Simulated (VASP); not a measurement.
# AlAs in VASP: notebook, part 2 of 2

VASP 6.6.1.

### 3 Single point, PBE+D3(BJ) (layers slid over each other)

The input, INCAR:

```
SYSTEM = AlAs
PREC = Accurate
ENCUT = 400
EDIFF = 1E-6
ISMEAR = 0
SIGMA = 0.05
LREAL = .FALSE.
LASPH = .TRUE.
NELM = 120
ALGO = Normal
ISIF = 2
LWAVE = .FALSE.
LCHARG = .TRUE.
LDIPOL = .TRUE.
IDIPOL = 3
DIPOL = 0.5 0.5 0.358
GGA = PE
IVDW = 12
LELF = .TRUE.
LVHAR = .TRUE.
LVACPOTAV = .TRUE.
NBANDS = 16
GGA_COMPAT = .FALSE.
NELMDL = -8
```

The input, KPOINTS:

```
Automatic mesh
0
G
  9 9 1
  0 0 0
```

The input, POSCAR:

```
AlAs
1.0
    4.0381638309      0.0000000000      0.0000000000
   -2.0190819154      3.4971524622      0.0000000000
    0.0000000000      0.0000000000     18.4172773539
Al As
2 2
Direct
    0.3333333333      0.6666666667      0.2692384212
    0.3333333333      0.6666666667      0.4716917266
    0.6666666667      0.3333333333      0.2443357894
    0.6666666667      0.3333333333      0.4467890948
```

Potentials or basis: VASP PAW PBE potentials, release 64 (Al, As).

The run is started by

```bash
$ cat potpaw_PBE.64/Al/POTCAR potpaw_PBE.64/As/POTCAR > POTCAR
$ mpirun -np 1 vasp_std > vasp.out
```

OUTCAR:

```text
SYSTEM = AlAs
   PREC = Accurate
   ENCUT = 400
   EDIFF = 1E-6
   ISMEAR = 0
   LREAL = .FALSE.
   LASPH = .TRUE.
   NELM = 120
   ISIF = 2
   GGA = PE
   IVDW = 12
   NELMDL = -8
 IVDW          = 12

 ion  position               nearest neighbor table
   1  0.333  0.667  0.269-   3 2.38   3 2.38   3 2.38
   2  0.333  0.667  0.472-   4 2.38   4 2.38   4 2.38
   3  0.667  0.333  0.244-   1 2.38   1 2.38   1 2.38
   4  0.667  0.333  0.447-   2 2.38   2 2.38   2 2.38

  LATTYP: Found a hexagonal cell.
 ALAT       =     4.0381638309
 C/A-ratio  =     4.5608048918

  Lattice vectors:

 A1 = (   4.0381638309,   0.0000000000,   0.0000000000)
 A2 = (  -2.0190819154,   3.4971524622,   0.0000000000)
 A3 = (   0.0000000000,   0.0000000000,  18.4172773539)

Analysis of symmetry for initial positions (statically):
=====================================================================
 Subroutine PRICEL returns:
 Original cell was already a primitive cell.

 Routine SETGRP: Setting up the symmetry group for a
 hexagonal supercell.

 Subroutine GETGRP returns: Found  6 space group operations
 (whereof  6 operations were pure point group operations)
 out of a pool of 24 trial point group operations.

The static configuration has the point symmetry C_3v.

Analysis of symmetry for dynamics (positions and initial velocities):
=====================================================================
 Subroutine PRICEL returns:
 Original cell was already a primitive cell.

 Routine SETGRP: Setting up the symmetry group for a
 hexagonal supercell.

 Subroutine GETGRP returns: Found  6 space group operations
 (whereof  6 operations were pure point group operations)
 out of a pool of 24 trial point group operations.

The dynamic configuration has the point symmetry C_3v.

 Subroutine INISYM returns: Found  6 space group operations
 (whereof  6 operations are pure point group operations),
 and found     1 'primitive' translations

----------------------------------------------------------------------------------------

                                     Primitive cell

  volume of cell :     260.0902

  direct lattice vectors                    reciprocal lattice vectors
     4.038163831  0.000000000  0.000000000     0.247637303  0.142973464  0.000000000
    -2.019081915  3.497152462  0.000000000     0.000000000  0.285946927  0.000000000
     0.000000000  0.000000000 18.417277354     0.000000000  0.000000000  0.054296842

  length of vectors
     4.038163831  4.038163831 18.417277354     0.285946927  0.285946927  0.054296842

  position of ions in fractional coordinates (direct lattice)
     0.333333333  0.666666667  0.269238421
     0.333333333  0.666666667  0.471691727
     0.666666667  0.333333333  0.244335789
     0.666666667  0.333333333  0.446789095

  ion indices of the primitive-cell ions
   primitive index   ion index
                 1           1
                 2           2
                 3           3
                 4           4

----------------------------------------------------------------------------------------

 KPOINTS: Automatic mesh

Automatic generation of k-mesh.
 Grid dimensions read from file:
[... 29 lines left out ...]
  0.333333  0.111111  0.000000     12.000000
  0.444444  0.111111  0.000000      6.000000
  0.222222  0.222222  0.000000      6.000000
  0.333333  0.222222  0.000000     12.000000
  0.333333  0.333333  0.000000      2.000000
   k-points           NKPTS =     12   k-points in BZ     NKDIM =     12   number of bands    NBANDS=     16
   number of dos      NEDOS =    301   number of ions     NIONS =      4
   total plane-waves  NPLWV =  94080
   dimension x,y,z NGX =    28 NGY =   28 NGZ =  120
   dimension x,y,z NGXF=    56 NGYF=   56 NGZF=  240
   ions per type =               2   2
   NGX,Y,Z   is equivalent  to a cutoff of  11.53, 11.53, 10.83 a.u.
   NGXF,Y,Z  is equivalent  to a cutoff of  23.05, 23.05, 21.66 a.u.
 SYSTEM =  AlAs
   PREC   = accura    normal or accurate (medium, high low for compatibility)
   ISTART =      0    job   : 0-new  1-cont  2-samecut
   ICHARG =      2    charge: 1-file 2-atom 10-const
   ISPIN  =      1    spin polarized calculation?
   LNONCOLLINEAR =      F non collinear calculations
   LSORBIT =      F    spin-orbit coupling
   LASPH  =      T    aspherical Exc in radial PAW
   ENCUT  =  400.0 eV  29.40 Ry    5.42 a.u.   6.59  6.59 30.03*2*pi/ulx,y,z
   NELM   =    120;   NELMIN=  2; NELMDL= -8     # of ELM steps
   EDIFF  = 0.1E-05   stopping-criterion for ELM
   LREAL  =      F    real-space projection
   EDIFFG = 0.1E-04   stopping-criterion for IOM
   NSW    =      0    number of steps for IOM
   IBRION =     -1    ionic relax: 0-MD 1-quasi-New 2-CG
   NFREE  =      0    steps in history (QN), initial steepest desc. (CG)
   ISIF   =      2    stress and relaxation
   ISYM   =      2    0-nonsym 1-usesym 2-fastsym
   POTIM  = 0.5000    time-step for ionic-motion
   TEBEG  =    0.0;   TEEND  =   0.0 temperature during run
   PSTRESS=    0.0 pullay stress
   NELECT =      16.0000    total number of electrons
   NUPDOWN=      -1.0000    fix difference up-down
   EMIN   =  10.00;   EMAX   =-10.00  energy-range for DOS
   EFERMI =   0.00;   METHOD = LEGACY
   ISMEAR =     0;   SIGMA  =   0.05  broadening in eV -4-tet -1-fermi 0-gaus
   EFERMI_NEDOS =   21; number of points for ismear=-14 and -15
   IALGO  =     38    algorithm
   IMIX   =      4    mixing-type and parameters
     AMIX     =   0.40;   BMIX     =  1.00
     AMIX_MAG =   1.60;   BMIX_MAG =  1.00
  volume/ion in A,a.u.               =      65.02       438.79
  Fermi-wavevector in a.u.,A,eV,Ry     =   0.646259  1.221253  5.682489  0.417651
  Thomas-Fermi vector in A             =   1.714184
   LORBIT       =      0    0 simple, 1 ext, 2 COOP (PROOUT), +10 PAW based schemes
   GGA     = PE    functional components
   LHFCALC =     F    Hartree Fock is set to
   AEXX    =    0.0000 exact exchange contribution
   IVDW    =    12    specifies the selected vdW correction
   LEPSILON=     F    determine dielectric tensor
   LRPA    =     F    only Hartree local field effects (RPA)
 non-spin polarized calculation
 Gauss-broadening in eV      SIGMA  =   0.05
  energy-cutoff  :      400.00
  volume of cell :      260.09
 maximum number of plane-waves:      4789
 NGX is ok and might be reduce to    28
   NGX = 13   NGY = 13   NGZ = 61

 number of electron      15.9999999 magnetization

 dipolmoment           0.000000      0.000000     -0.106610 electrons x Angstroem

 Free energy of the ion-electron system (eV)
  ---------------------------------------------------
  ext. energy  EPLUGINS =         0.00000000
  ---------------------------------------------------
  free energy    TOTEN  =       -16.51427316 eV

  energy without entropy =      -16.51427219  energy(sigma->0) =      -16.51427267

 E-fermi :  -1.1844     XC(G=0):  -4.0063

 val. band max:       -1.3192041643   @ k =   0.3333   0.3333   0.0000
 cond. band min:      -1.0495600676   @ k =   0.3333   0.3333   0.0000
 fundamental gap:      0.2696440967
 Fermi energy:        -1.1843821958

 k-point     1 :       0.0000    0.0000    0.0000
  band No.  band energies     occupation
      1     -13.4884      2.00000
      2     -12.6938      2.00000
      3      -5.1829      2.00000
      4      -3.3221      2.00000
      5      -3.1158      2.00000
      6      -3.1158      2.00000
[... 205 lines left out ...]
      3      -7.5978      2.00000
      4      -6.7416      2.00000
      5      -5.8266      2.00000
      6      -5.0347      2.00000
[... 8 lines left out ...]
     15       4.8799      0.00000
     16       4.8937      0.00000

------------------------ aborting loop because EDIFF is reached ----------------------------------------

 Edisp (eV)   -0.77527

 E8    (eV) :    -0.3510

  FORCE on cell =-STRESS in cart. coord.  units (eV):
  Direction    XX          YY          ZZ          XY          YZ          ZX
  --------------------------------------------------------------------------------------
  -------------------------------------------------------------------------------------
  Total      -0.16964    -0.16964     1.85689    -0.00000     0.00000     0.00000
  in kB      -1.04503    -1.04503    11.43860    -0.00000     0.00000     0.00000
  external pressure =        3.12 kB  Pullay stress =        0.00 kB

 VOLUME and BASIS-vectors are now :
 -----------------------------------------------------------------------------
  energy-cutoff  :      400.00
  volume of cell :      260.09
      direct lattice vectors                 reciprocal lattice vectors
     4.038163831  0.000000000  0.000000000     0.247637303  0.142973464  0.000000000
    -2.019081915  3.497152462  0.000000000     0.000000000  0.285946927  0.000000000
     0.000000000  0.000000000 18.417277354     0.000000000  0.000000000  0.054296842

 POSITION                                       TOTAL-FORCE (eV/Angst)
 -----------------------------------------------------------------------------------
     -0.00000      2.33143      4.95864         0.000000      0.000000     -0.134334
     -0.00000      2.33143      8.68728        -0.000000      0.000000      0.321153
      2.01908      1.16572      4.50000        -0.000000     -0.000000     -0.345449
      2.01908      1.16572      8.22864         0.000000      0.000000      0.158629
 -----------------------------------------------------------------------------------
    total drift:                               -0.000000     -0.000000     -0.000109

  FREE ENERGIE OF THE ION-ELECTRON SYSTEM (eV)
  ---------------------------------------------------
  free  energy   TOTEN  =       -17.2895479461 eV

  energy  without entropy=      -17.2895469771  energy(sigma->0) =      -17.28954746

 vacuum level on the upper side and lower side of the slab         2.537         3.903
```

It took 30 s on 1 thread of Intel Xeon 6975P-C (Granite Rapids), shared host; peak memory 0.29 GiB.

Results:

```yaml
Free_energy: -17.2895 eV
Largest_force: 0.345 eV/Å
Band_gap_on_the_k_mesh: 0.27 eV
Dispersion_energy_per_atom: -0.194 eV
```

Forces on the atoms (eV/Å):
```
Al   0.000  0.000 -0.134
Al   0.000  0.000  0.321
As   0.000  0.000 -0.345
As   0.000  0.000  0.159
```

Caveat: the cell differs from its parent crystal (layers slid over each other).

### 4 Single point, PBE+D3(BJ) (layers slid over each other)

The input, INCAR:

```
SYSTEM = AlAs
ALGO = Normal
DIPOL = 0.5 0.5 0.372
EDIFF = 1E-6
ENCUT = 400
GGA = PE
GGA_COMPAT = .FALSE.
IDIPOL = 3
ISIF = 2
ISMEAR = 0
IVDW = 12
LASPH = .TRUE.
LCHARG = .FALSE.
LDIPOL = .TRUE.
LREAL = .FALSE.
LWAVE = .FALSE.
NBANDS = 16
NELM = 120
NELMDL = -8
PREC = Accurate
SIGMA = 0.05
```

The input, KPOINTS:

```
k-points
0
G
  9 9 1
  0 0 0
```

The input, POSCAR:

```
AlAs
1.0
    4.0381638309      0.0000000000      0.0000000000
   -2.0190819154      3.4971524622      0.0000000000
    0.0000000000      0.0000000000     18.4172773539
Al As
2 2
Direct
    0.3333333333      0.6666666667      0.2692384212
    0.3333333333      0.6666666667      0.4999260845
    0.6666666667      0.3333333333      0.2443357894
    0.6666666667      0.3333333333      0.4750234526
```

Potentials or basis: VASP PAW PBE potentials, release 64 (Al, As).

The run is started by

```bash
$ cat potpaw_PBE.64/Al/POTCAR potpaw_PBE.64/As/POTCAR > POTCAR
$ mpirun -np 1 vasp_std > vasp.out
```

OUTCAR:

```text
SYSTEM = AlAs
   EDIFF = 1E-6
   ENCUT = 400
   GGA = PE
   ISIF = 2
   ISMEAR = 0
   IVDW = 12
   LASPH = .TRUE.
   LREAL = .FALSE.
   NELM = 120
   NELMDL = -8
   PREC = Accurate
 IVDW          = 12

 ion  position               nearest neighbor table
   1  0.333  0.667  0.269-   3 2.38   3 2.38   3 2.38
   2  0.333  0.667  0.500-   4 2.38   4 2.38   4 2.38
   3  0.667  0.333  0.244-   1 2.38   1 2.38   1 2.38
   4  0.667  0.333  0.475-   2 2.38   2 2.38   2 2.38

  LATTYP: Found a hexagonal cell.
 ALAT       =     4.0381638309
 C/A-ratio  =     4.5608048918

  Lattice vectors:

 A1 = (   4.0381638309,   0.0000000000,   0.0000000000)
 A2 = (  -2.0190819154,   3.4971524622,   0.0000000000)
 A3 = (   0.0000000000,   0.0000000000,  18.4172773539)

Analysis of symmetry for initial positions (statically):
=====================================================================
 Subroutine PRICEL returns:
 Original cell was already a primitive cell.

 Routine SETGRP: Setting up the symmetry group for a
 hexagonal supercell.

 Subroutine GETGRP returns: Found  6 space group operations
[... 166 lines left out ...]
 k-point     1 :       0.0000    0.0000    0.0000
  band No.  band energies     occupation
      1     -13.3703      2.00000
      2     -12.5889      2.00000
      3      -4.8145      2.00000
      4      -3.5420      2.00000
      5      -3.0190      2.00000
      6      -3.0190      2.00000
[... 205 lines left out ...]
      3      -7.4332      2.00000
      4      -6.6419      2.00000
      5      -5.7065      2.00000
      6      -4.9260      2.00000
[... 8 lines left out ...]
     15       4.8184      0.00000
     16       4.8573      0.00000

------------------------ aborting loop because EDIFF is reached ----------------------------------------

 vacuum level on the upper side and lower side of the slab       (xc-potential included)        -0.747         0.731

 Edisp (eV)   -0.70862

 E8    (eV) :    -0.3180

  FORCE on cell =-STRESS in cart. coord.  units (eV):
  Direction    XX          YY          ZZ          XY          YZ          ZX
  --------------------------------------------------------------------------------------
  -------------------------------------------------------------------------------------
  Total      -0.09809    -0.09809     0.25528    -0.00000     0.00000     0.00000
  in kB      -0.60424    -0.60424     1.57257    -0.00000     0.00000     0.00000
  external pressure =        0.12 kB  Pullay stress =        0.00 kB

 VOLUME and BASIS-vectors are now :
 -----------------------------------------------------------------------------
  energy-cutoff  :      400.00
  volume of cell :      260.09
      direct lattice vectors                 reciprocal lattice vectors
     4.038163831  0.000000000  0.000000000     0.247637303  0.142973464  0.000000000
    -2.019081915  3.497152462  0.000000000     0.000000000  0.285946927  0.000000000
     0.000000000  0.000000000 18.417277354     0.000000000  0.000000000  0.054296842

 POSITION                                       TOTAL-FORCE (eV/Angst)
 -----------------------------------------------------------------------------------
     -0.00000      2.33143      4.95864         0.000000     -0.000000      0.006209
     -0.00000      2.33143      9.20728        -0.000000      0.000000      0.079541
      2.01908      1.16572      4.50000         0.000000     -0.000000     -0.061266
      2.01908      1.16572      8.74864         0.000000     -0.000000     -0.024484
 -----------------------------------------------------------------------------------
    total drift:                               -0.000000     -0.000000      0.000017

  FREE ENERGIE OF THE ION-ELECTRON SYSTEM (eV)
  ---------------------------------------------------
  free  energy   TOTEN  =       -17.4074347974 eV

  energy  without entropy=      -17.4074347974  energy(sigma->0) =      -17.40743480

 vacuum level on the upper side and lower side of the slab         2.392         3.922
```

stdout:

```text
POSCAR found type information on POSCAR AlAs
 POSCAR found :  2 types and       4 ions
 scaLAPACK will be used
 LDA part: xc-table for (Slater+PW92), standard interpolation
 POSCAR, INCAR and KPOINTS ok, starting setup
 FFT: planning ... GRIDC
 FFT: planning ... GRID_SOFT
 FFT: planning ... GRID
 WAVECAR not read
 entering main loop
```

Wall time 33 s (1 thread of Intel Xeon 6975P-C (Granite Rapids), shared host); peak memory 0.29 GiB.

What came out:

```yaml
Free_energy: -17.4074 eV
Largest_force: 0.080 eV/Å
Band_gap_on_the_k_mesh: 0.79 eV (least direct gap 0.88 eV)
Dispersion_energy_per_atom: -0.177 eV
```

Forces on the atoms (eV/Å):
```
Al   0.000  0.000  0.006
Al   0.000  0.000  0.080
As   0.000  0.000 -0.061
As   0.000  0.000 -0.024
```

Caveat: the cell differs from its parent crystal (layers slid over each other).

### 5 Single point, PBE+D3(BJ) (layers slid over each other)

The input, INCAR:

```
SYSTEM = AlAs
PREC = Accurate
ENCUT = 400
EDIFF = 1E-6
ISMEAR = 0
SIGMA = 0.05
LREAL = .False.
LASPH = .True.
NELM = 120
ALGO = Normal
ISIF = 2
LWAVE = .False.
LCHARG = .True.
LDIPOL = .True.
IDIPOL = 3
DIPOL = 0.5 0.5 0.391
GGA = PE
IVDW = 12
LELF = .True.
LVHAR = .True.
LVACPOTAV = .True.
NBANDS = 16
GGA_COMPAT = .False.
NELMDL = -8
```

The input, KPOINTS:

```
Automatic mesh
0
Gamma
  9 9 1
  0 0 0
```

The input, POSCAR:

```
AlAs
1.0
    4.0381638309      0.0000000000      0.0000000000
   -2.0190819154      3.4971524622      0.0000000000
    0.0000000000      0.0000000000     18.4172773539
Al As
2 2
Direct
    0.3333333333      0.6666666667      0.2692384212
    0.3333333333      0.6666666667      0.5368479371
    0.6666666667      0.3333333333      0.2443357894
    0.6666666667      0.3333333333      0.5119453053
```

The run is started by

```bash
$ cat potpaw_PBE.64/Al/POTCAR potpaw_PBE.64/As/POTCAR > POTCAR
$ mpirun -np 1 vasp_std > vasp.out
```

Run time: 33 s. Hardware: 1 thread of Intel Xeon 6975P-C (Granite Rapids), shared host; peak memory 0.3 GiB.

It converged, with:

* Free energy: -17.3920 eV
* Largest force: 0.058 eV/Å
* Band gap on the k mesh: 0.94 eV (least direct gap 1.23 eV)
* Dispersion energy per atom: -0.160 eV

Forces on the atoms (eV/Å):
```
Al   0.000  0.000  0.042
Al   0.000  0.000  0.000
As   0.000  0.000  0.015
As   0.000  0.000 -0.058
```

Levels at points of the mesh, in eV from the valence-band top:
```tsv
k point	band 4	band 5	band 6	band 7	band 8	band 9	band 10	band 11	band 12	band 13
(0.00, 0.00, 0.00)	-2.04	-1.36	-1.36	-0.57	-0.57	0.94	1.83	2.91	3.95	3.95
```

Caveat: the cell differs from its parent crystal (layers slid over each other).

### 6 The runs side by side

```tsv
cell	gap on the mesh (eV)	largest force (eV/Å)
as given, atomic positions A	0.94	0.05
as given, atomic positions B	0.27	0.35
as given, atomic positions C	0.79	0.08
as given, atomic positions D	0.94	0.06
```

Alike in all rows: task single point; level PBE+D3(BJ); potentials or basis VASP PAW PBE potentials, release 64 (Al, As); no spin polarisation; k mesh 9 × 9 × 1; cutoff (eV) 400; smearing gaussian 0.05 eV.

Absolute energies hang on the potentials; compare differences alone.
